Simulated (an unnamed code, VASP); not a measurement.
**CuI: VASP beside the unnamed code**

File INCAR:

```
PREC = Accurate
ENCUT = 520
EDIFF = 1E-7
ISMEAR = -1
SIGMA = 0.02
LREAL = F
LASPH = T
NELM = 100
ALGO = Normal
ISIF = 2
LWAVE = F
LCHARG = F
GGA = PE
NBANDS = 16
```

KPOINTS

```
regular mesh
0
Gamma
  8 8 8
```

The input POSCAR:

```
CuI
1.0
   -0.0138553974      3.0120429050      3.0120429050
    3.0120429050     -0.0138553974      3.0120429050
    2.9981875077      2.9981875077      0.0000000000
Cu I
1 1
Direct
    0.2510526792      0.2510526792      0.2489473208
   -0.0010526792     -0.0010526792      0.0010526792
```

Input for the unnamed code:

```yaml
crystal:
  lattice:
    - [-0.0138553974, 3.012042905, 3.012042905]
    - [3.012042905, -0.0138553974, 3.012042905]
    - [2.9981875077, 2.9981875077, 0.0]
  atoms:
    - { symbol: Cu, position: [0.2510526792, 0.2510526792, 0.2489473208] }
    - { symbol: I, position: [-0.0010526792, -0.0010526792, 0.0010526792] }
kpoints:
  mp_grid: { grid: [8, 8, 8] }
  band_path:
    path:
      - [0.0, 0.0, 0.0]
      - [-0.5, -0.5, 0.0]
      - [-0.375, -0.375, 0.25]
      - [-0.375, 0.0, 0.375]
      - [0.0, 0.0, 0.5]
      - [-0.5, -0.25, 0.25]
    npoints: 1
hamiltonian:
  xc: pbe
scf:
  occupations: { method: fermi_dirac, width: 0.02 }
  n_extra_bands: 4
output:
  forces: true
  stress: true
  eigenvalues: true
```

Change from the starting cell: shear_xy strain -0.9%.

Alike in both runs: task single point; functional PBE; k mesh 8 × 8 × 8; occupations fermi-dirac, width 0.02 eV; no spin polarisation.

|  | VASP | unnamed code |
| --- | --- | --- |
| version | VASP 6.6.1 | unnamed code |
| potentials or method | VASP PAW PBE potentials, release 64 (Cu, I) | plane waves, PAW |
| plane-wave cutoff (eV) | 520 | 420 |
| valence electrons in the cell | 18 | 36 |

|  | VASP | unnamed code | unnamed code less VASP |
| --- | --- | --- | --- |
| gap on the k mesh at the Fermi level (eV) | 1.19 | 1.17 | -0.023 |
| pressure (GPa) | 1.2 | 1.1 | -0.03 |
| traceless stress, the component that is largest in VASP (GPa) | 0.20 | 0.20 | +0.001 |

The functional is the same, so the differences come from potentials, cutoffs and numerics. VASP's potentials hold 18 valence electrons a cell and the unnamed code's 36, so a difference there can come from the potentials and not from the codes.

Spin-orbit coupling is off throughout.

Run times:

- unnamed code: 4.5 s of wall time on 4 threads of an Arm Neoverse V1, started by `dft run input.yaml --threads 4 --pin off --max-ram 4608MiB --backend cpu --events-out ev --progress --plain --runs-dir out`.

Each time is that of a single run on a host shared with other jobs, which can slow it. A run may also have computed things that aren't shown. The unnamed code was a development build. These times show the scale of the cost.
